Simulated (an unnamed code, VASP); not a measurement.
**Two plane-wave programs on LuTi3F**

```
CELL_PARAMETERS angstrom
4.40792 0.00000 0.00000
0.00000 4.40792 0.00000
0.00000 0.00000 4.40792
ATOMIC_POSITIONS crystal
Lu 0.50000 0.50000 0.50000
Ti 0.50000 0.00000 0.00000
Ti 0.00000 0.50000 0.00000
Ti 0.00000 0.00000 0.50000
F 0.00000 0.00000 0.00000
```

Alike in both runs: task relaxation of cell and atoms; functional PBE; k mesh 8 × 8 × 8; occupations gaussian, width 0.1 eV; no spin polarisation.

|  | VASP | unnamed code |
| --- | --- | --- |
| version | VASP 6.6.1 | unnamed code |
| potentials or method | VASP PAW PBE potentials, release 64 (Lu, Ti_sv, F) | scalar-relativistic, plane waves, PAW |
| plane-wave cutoff (eV) | 600 | 420 |
| valence electrons in the cell | 68 | 68 |

```csv
,VASP,unnamed code,unnamed code less VASP
"gap on the k mesh at the Fermi level, each at its own relaxed structure (eV)",none,none,-
relaxed volume (Å³/atom),17.08,17.06,-0.017
relaxed length of the cell vector where the two differ most in proportion (Å),4.404,4.402,-0.0015
```

A gap of «none» marks a metal or a gap that the smearing closes.

Spin-orbit coupling is off throughout.

Time and hardware:

|  | VASP | unnamed code |
| --- | --- | --- |
| wall time | not given | 41 s |
| run on | 1 core | 1 thread |
| processor | Intel Xeon Platinum 8259CL (Skylake/Cascade Lake) | Intel Xeon Platinum 8375C (Ice Lake) |
| launch command | `mpirun -np 1 vasp_std > vasp.out` | `dft run input.yaml --threads 1 --pin off --max-ram 2560MiB --backend cpu --events-out ev --progress --plain --runs-dir out` |

Each run was timed once on a host shared with other jobs, which can slow it. The unnamed code's time covers its whole relaxation, of 3 steps. The unnamed code was a development build.
